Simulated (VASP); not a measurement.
Here is a VASP 6.6.1 calculation.

Contents of INCAR:

```
PREC = Accurate
ENCUT = 600
EDIFF = 1E-6
ISMEAR = 0
SIGMA = 0.1
LREAL = False
LASPH = True
NELM = 60
ALGO = Normal
ISIF = 3
LWAVE = False
LCHARG = False
GGA = PE
IBRION = 2
NSW = 100
EDIFFG = -0.005
```

Contents of KPOINTS:

```
Automatic mesh
0
Gamma
  18 18 12
```

Contents of POSCAR:

```
Fe
1.0
    2.4579232441      0.0000000000      0.0000000000
   -1.2289616221      2.1286239700      0.0000000000
    0.0000000000      0.0000000000      3.8931158110
Fe
2
Direct
    0.3333333333      0.6666666667      0.2500000000
    0.6666666667      0.3333333333      0.7500000000
```

Potentials or basis: VASP PAW PBE potentials, release 64 (Fe).

Run with:

```console
$ cat potpaw_PBE.64/Fe/POTCAR > POTCAR
$ mpirun -np 1 vasp_std > vasp.out
```

Q: Predict the space group after relaxing (to 0.05 Å).

A: P6_3/mmc (No. 194).

Q: Predict the band gap on the k mesh.

A: Zero (band 8 reaches 7.84 eV, above the bottom of band 9 at 5.91 eV).

Q: Predict the relaxed cell.

A: a = 2.459 Å, b = 2.459 Å, c = 3.887 Å, α = 90.00°, β = 90.00°, γ = 120.00°.

Final structure:
```
Fe
1.0
     2.45853    0.00000    0.00000
    -1.22927    2.12915    0.00000
     0.00000    0.00000    3.88666
Fe
2
Direct
  0.33333 0.66667 0.25000
  0.66667 0.33333 0.75000
```

Caveat: the run has no spin polarisation. Spin polarisation is off, so any magnetic state and its effect on volume and gap are missing.

The PBE cell relaxation behind this (2 atoms in its input) took 3 min of wall time on one MPI rank of Intel Xeon Platinum 8259CL (Skylake/Cascade Lake). The host was shared with other jobs.
